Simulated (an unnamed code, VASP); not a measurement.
Two plane-wave programs on Sc2GaS

```
Sc Ga S
1.0
     3.58111    0.00000    0.00000
     0.00000    3.58111    0.00000
     0.00000    0.00000    7.69966
Sc Ga S
2 1 1
Direct
  0.50000 0.00000 0.22708
  0.00000 0.50000 0.77292
  0.00000 0.00000 0.50000
  0.50000 0.50000 0.00000
```

Change from the starting cell: species swapped into the ZnCdS2 type (P-4m2, No. 115).

Alike in both runs: functional PBE; k mesh 12 × 12 × 8; occupations gaussian, width 0.1 eV; no spin polarisation.

The unnamed code relaxed the structure, and its values are those at the end. VASP's run is a single point on that final structure, the one shown.

|  | VASP | unnamed code |
| --- | --- | --- |
| version | VASP 6.6.1 | unnamed code |
| potentials or method | VASP PAW PBE potentials, release 64 (Sc_sv, Ga_d, S) | scalar-relativistic, plane waves, PAW |
| plane-wave cutoff (eV) | 520 | 420 |
| valence electrons in the cell | 41 | 41 |

The unnamed code gave:

- gap on the k mesh at the Fermi level (eV): none
- pressure (GPa): 0.0
- rms of the force components (eV/Å): 0.001

Question: What did VASP give for the same quantities?

Answer: gap on the k mesh at the Fermi level (eV): none; pressure (GPa): 0.1; rms of the force components (eV/Å): 0.008.

A gap of «none» marks a metal or a gap that the smearing closes. With one functional, cell and mesh, what is left measures potentials, basis and numerics.

How long it took:

|  | unnamed code | VASP |
| --- | --- | --- |
| wall time | 243 s | not given |
| run on | 1 thread | 1 core |
| processor | AMD EPYC 7R43 (Zen 3) | AMD EPYC (Zen 3) |
| launch command | `dft run input.yaml --threads 1 --pin off --max-ram 2560MiB --backend cpu --events-out ev --progress --plain --runs-dir out` | `mpirun -np 1 vasp_std > vasp.out` |

Each time is that of a single run on a shared host, so it is rough. The unnamed code's time covers its whole relaxation, of 7 steps. The unnamed code was a development build.
